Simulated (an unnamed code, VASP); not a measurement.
# GaN in VASP and in the unnamed code

The input POSCAR:

```
GaN
1.0
    3.1753882947      0.0000000000      0.0000000000
   -1.5876941474      2.7499669301      0.0000000000
    0.0000000000      0.0000000000     21.3200000000
Ga N
1 1
Direct
    0.3333333333      0.6666666667      0.6461329690
    0.0000000000      0.0000000000      0.6468401061
```

File INCAR.step1:

```
SYSTEM = GaN
  ALGO = Normal
  DIPOL = 0.5 0.5 0.646
  EDIFF = 1E-5
  ENCUT = 520
  GGA = PE
  GGA_COMPAT = .FALSE.
  IDIPOL = 3
  ISIF = 2
  ISMEAR = 0
  LASPH = .TRUE.
  LDIPOL = .TRUE.
  LREAL = .FALSE.
  LWAVE = .TRUE.
  NBANDS = 16
  NELM = 120
  NELMDL = -8
  PREC = Accurate
  SIGMA = 0.04
```

The input INCAR.step2:

```
SYSTEM = GaN
  ALGO = Normal
  DIPOL = 0.5 0.5 0.646
  EDIFF = 1E-6
  ENCUT = 520
  GGA = PE
  GGA_COMPAT = .FALSE.
  HFSCREEN = 0.2079
  IDIPOL = 3
  ISIF = 2
  ISMEAR = 0
  ISTART = 1
  LASPH = .TRUE.
  LCHARG = .TRUE.
  LDIPOL = .TRUE.
  LELF = .TRUE.
  LHFCALC = .TRUE.
  LREAL = .FALSE.
  LVACPOTAV = .TRUE.
  LVHAR = .TRUE.
  LWAVE = .FALSE.
  NBANDS = 16
  NELM = 120
  PREC = Accurate
  PRECFOCK = Normal
  SIGMA = 0.04
```

KPOINTS

```
k-points
0
G
  6 6 1
  0 0 0
```

Input for the unnamed code:

```yaml
crystal:
  lattice:
    - [3.1753882947, 0.0, 0.0]
    - [-1.5876941474, 2.7499669301, 0.0]
    - [0.0, 0.0, 21.32]
  atoms:
    - { symbol: Ga, position: [0.3333333333, 0.6666666667, 0.646132969] }
    - { symbol: "N", position: [0.0, 0.0, 0.6468401061] }
basis:
  ecutwfc: 420
kpoints:
  mp_grid: { grid: [6, 6, 1] }
hamiltonian:
  xc: hse06
scf:
  occupations: { method: gaussian, width: 0.04 }
  n_extra_bands: 6
  max_iter: 160
output:
  eigenvalues: true
efield:
  axis: 3
  dipole_correction: true
```

Alike in both runs: task single point; functional HSE06; k mesh 6 × 6 × 1; occupations gaussian, width 0.04 eV; no spin polarisation.

|  | VASP | unnamed code |
| --- | --- | --- |
| version | VASP 6.6.1 | unnamed code |
| potentials or method | VASP PAW PBE potentials, release 64 (Ga_d, N), cutoff 520 eV | scalar-relativistic, plane waves, PAW |
| valence electrons in the cell | 18 | 18 |

The unnamed code gave:

- gap on the k mesh at the Fermi level (eV): 3.59
- least direct gap on the mesh (eV): 3.77

Task: What did VASP give for the same quantities?

Result: gap on the k mesh at the Fermi level (eV): 3.60; least direct gap on the mesh (eV): 3.79.

Cost of the runs:

- unnamed code: 76 s of wall time on 2 threads of an Arm Neoverse N1, started by `dft run input.yaml --threads 2 --pin off --max-ram 5120MiB --backend cpu --events-out ev --progress --plain --runs-dir out`.

Each time is that of a single run on a shared host, so it is rough. A time includes anything else that the run computed. The unnamed code was a development build.
